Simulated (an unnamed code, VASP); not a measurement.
**Mn3Cu in VASP and in the unnamed code**

```
Mn Cu
1.0
     3.53433    0.00000    0.00000
     0.00000    3.53433    0.00000
     0.00000    0.00000    3.53433
Mn Cu
3 1
Direct
  0.00000 0.50000 0.50000
  0.50000 0.00000 0.50000
  0.50000 0.50000 0.00000
  0.00000 0.00000 0.00000
```

Alike in both runs: functional PBE; k mesh 12 × 12 × 12; occupations gaussian, width 0.1 eV; collinear spin.

The unnamed code relaxed the structure, and its values are those at the end. VASP's run is a single point on that final structure, the one shown.

|  | VASP | unnamed code |
| --- | --- | --- |
| version | VASP 6.6.1 | unnamed code |
| potentials or method | VASP PAW PBE potentials, release 64 (Mn_pv, Cu) | scalar-relativistic, plane waves, PAW |
| plane-wave cutoff (eV) | 520 | 420 |
| valence electrons in the cell | 50 | 64 |

|  | VASP | unnamed code | unnamed code less VASP |
| --- | --- | --- | --- |
| gap on the k mesh at the Fermi level (eV) | none | none | - |
| pressure (GPa) | 0.0 | 0.0 | -0.04 |
| net moment per atom (μB) | 0.45 | 0.44 | -0.014 |
| size of the moment on the site where the two differ most (μB) | 0.61 | 0.59 | -0.022 |

Site moments also hang on the region over which each program counts them. A gap of «none» marks a metal or a gap that the smearing closes. The functional is the same, so the differences come from potentials, cutoffs and numerics. VASP's potentials hold 50 valence electrons a cell and the unnamed code's 64, so a difference there can come from the potentials and not from the codes.

How long it took:

- unnamed code: 50 s of wall time on 1 thread of an Intel Xeon Platinum 8375C (Ice Lake), started by `dft run input.yaml --threads 1 --pin off --max-ram 2560MiB --backend cpu --events-out ev --progress --plain --runs-dir out`.

Each run was timed once on a shared host, so it is rough. The unnamed code's time covers its whole relaxation, of 2 steps. The unnamed code was a development build. These times show the scale of the cost.
